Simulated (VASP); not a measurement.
Write the native input for VASP 6.6.1 that does the following.

| Item | Value |
| --- | --- |
| Task | relaxation of cell and atoms |
| Functional | BLYP |
| Potentials or basis | VASP PAW PBE potentials, release 64 (Ti_sv, Si) |
| Cutoff | 600 eV |
| k mesh | 12 × 12 × 12 |
| Occupations | fermi-dirac, width 0.05 eV |
| Spin | no spin polarisation |
| Dipole correction | no |
| Further INCAR settings | ALGO = Normal; EDIFF = 1e-07; IBRION = 2; EDIFFG = -0.01; NSW = 60; ISIF = 3 |

The structure of TiSi2 lies in POSCAR:

```
TiSi2
1.0
   -1.4728720000      1.7121300000      4.2120830000
    1.4728720000     -1.7121300000      4.2120830000
    1.4728720000      1.7121300000     -4.2120830000
Ti Si
1 2
Direct
    0.0000000000      0.0000000000      0.0000000000
    0.6700780000      0.6700780000      0.0000000000
    0.3299220000      0.3299220000      0.0000000000
```

These files were run (other wordings do the same):

INCAR

```
SYSTEM = TiSi2
  PREC = Accurate
  ENCUT = 600
  EDIFF = 1E-7
  ISMEAR = -1
  SIGMA = 0.05
  LREAL = .False.
  LASPH = .True.
  NELM = 100
  ALGO = Normal
  ISIF = 3
  LWAVE = .False.
  LCHARG = .False.
  GGA = B5
  ALDAX = 1.0
  AGGAX = 1.0
  AGGAC = 1.0
  ALDAC = 0.0
  IBRION = 2
  NSW = 60
  EDIFFG = -0.01
```

KPOINTS

```
regular mesh
0
Gamma
  12 12 12
  0 0 0
```

Potentials or basis: VASP PAW PBE potentials, release 64 (Ti_sv, Si).

Run with:

```bash
$ cat potpaw_PBE.64/Ti_sv/POTCAR potpaw_PBE.64/Si/POTCAR > POTCAR
$ mpirun -np 1 vasp_std > vasp.out
```

Results of the run:

- Relaxed volume: 15.07 Å³/atom
- Relaxed cell: a = 4.858 Å, b = 4.858 Å, c = 4.858 Å, α = 143.68°, β = 137.85°, γ = 56.83°
- Space group after relaxing (to 0.1 Å): Immm (No. 71)
- Energy gained by relaxing: 20.9 meV/atom
- Ionic steps: 7
- Pressure after relaxing: 0.0 GPa
- Band gap on the k mesh: zero (bands 10 and 11 overlap by 2.09 eV)

Caveat: the PAW data sets were made with another functional, which shifts forces and pressure a little.

Wall time 50 min on 1 thread of Intel Xeon 8259CL, with other jobs on the host, peak memory 0.41 GiB.
